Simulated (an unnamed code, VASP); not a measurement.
Ag2Sb2Ru in VASP and in the unnamed code

Contents of POSCAR:

```
Ag2Sb2Ru
1.0
    0.0000000000      4.4572187900      0.0000000000
    4.4572187900      0.0000000000      0.0000000000
    2.2286088900      2.2286088900     -5.2620845500
Ru Ag Sb
1 2 2
Direct
    0.0000000000      0.0000000000      0.0000000000
    0.7500000000      0.2500000000      0.5000000000
    0.2500000000      0.7500000000      0.5000000000
    0.3842000000      0.3842000000      0.2316000000
    0.6158000000      0.6158000000      0.7684000000
```

The input INCAR.step1:

```
SYSTEM = Ag2Sb2Ru
ALGO = Normal ; EDIFF = 1E-4
ENCUT = 520 ; GGA = PE
ISMEAR = -1 ; LASPH = .TRUE.
LCHARG = .FALSE. ; LREAL = .FALSE.
LWAVE = .TRUE. ; NBANDS = 31
NELM = 80 ; PREC = Accurate
SIGMA = 0.1
```

The input INCAR.step2:

```
SYSTEM = Ag2Sb2Ru
ALGO = Normal ; EDIFF = 1E-6
ENCUT = 520 ; ISIF = 2
ISMEAR = -1 ; ISTART = 1
LASPH = .TRUE. ; LCHARG = .TRUE.
LELF = .TRUE. ; LMIXTAU = .TRUE.
LREAL = .FALSE. ; LVHAR = .TRUE.
LWAVE = .FALSE. ; METAGGA = R2SCAN
NBANDS = 31 ; NELM = 80
PREC = Accurate ; SIGMA = 0.1
```

The input KPOINTS:

```
k-points
0
G
  8 8 8
  0 0 0
```

Input for the unnamed code:

```yaml
crystal:
  lattice:
    - [0.0, 4.45721879, 0.0]
    - [4.45721879, 0.0, 0.0]
    - [2.22860889, 2.22860889, -5.26208455]
  atoms:
    - { symbol: Ru, position: [0.0, 0.0, 0.0] }
    - { symbol: Ag, position: [0.75, 0.25, 0.5] }
    - { symbol: Ag, position: [0.25, 0.75, 0.5] }
    - { symbol: Sb, position: [0.3842, 0.3842, 0.2316] }
    - { symbol: Sb, position: [0.6158, 0.6158, 0.7684] }
  symmetry: { tolerance: 0.0003 }
kpoints:
  mp_grid: { grid: [8, 8, 8], shift: [0, 0, 0] }
  band_path:
    path:
      - [0.0, 0.0, 0.0]
      - [0.5, 0.5, 0.5]
      - [0.5, 0.5, 0.25]
      - [0.0, 0.5, 0.0]
      - [0.0, 0.0, 0.0]
      - [0.0, 0.0, -0.5]
      - [0.0, 0.41031449, -0.29484275]
      - [0.0, 0.58968551, 0.29484275]
      - [0.0, 0.0, 0.0]
      - [0.5, 0.5, 0.5]
      - [0.41031449, 0.58968551, 0.5]
    npoints: 14
magnetization:
  spin_polarized: false
scf:
  occupations: { method: fermi_dirac }
  lower_state_search: "off"
  max_iter: 200
hamiltonian:
  pseudopotentials: { kind: paw }
  xc: r2scan
basis:
  ecutwfc: 500
  fft_grid_basis: typed
output:
  forces: true
  stress: true
  eigenvalues: true
  bader: true
  populations: true
  elf: true
  write_potential: true
  volumetric_format: npy
  dos:
    e_range: [-12, 8]
    de: 0.05
    projected: { site_lists: { Ag: [Ag], Ru: [Ru], Sb: [Sb] } }
checkpoint:
  read: saved_state
```

Alike in both runs: task single point; functional r2SCAN; k mesh 8 × 8 × 8; no spin polarisation.

|  | VASP | unnamed code |
| --- | --- | --- |
| version | VASP 6.6.1 | unnamed code |
| potentials or method | VASP PAW PBE potentials, release 64 (Ru_pv, Ag, Sb) | PAW plane waves |
| plane-wave cutoff (eV) | 520 | 500 |
| occupations | fermi-dirac, width 0.1 eV | fermi-dirac |
| valence electrons in the cell | 46 | 84 |

The unnamed code gave:

| Property | Result |
| --- | --- |
| pressure (GPa) | 10.0 |
| traceless stress, the component that is largest in VASP (GPa) | 11.73 |
| rms of the force components (eV/Å) | 0.532 |

Question: What did VASP give for the same quantities?

Answer: Pressure (GPa): 9.9; traceless stress, the component that is largest in VASP (GPa): 11.88; rms of the force components (eV/Å): 0.573.

VASP's potentials were made for PBE, not for r2SCAN. Atom by atom the forces differ by 0.040 eV/Å (rms over components). VASP's potentials hold 46 valence electrons a cell and the unnamed code's 84, so a difference there can come from the potentials and not from the codes. The unnamed code's warnings: structure snapped to symmetry.

Neither program's run includes spin-orbit coupling.

Time and hardware:

- unnamed code: 98 s of wall time on 1 thread of an Intel Xeon Platinum 8375C (Ice Lake), started by `dft run input.yaml --threads 1 --pin off --max-ram 2560MiB --backend cpu --events-out ev --progress --plain --runs-dir out`.

Each time is that of a single run on a shared host, so it is rough. A time includes anything else that the run computed. The unnamed code was a development build. These times show the scale of the cost.
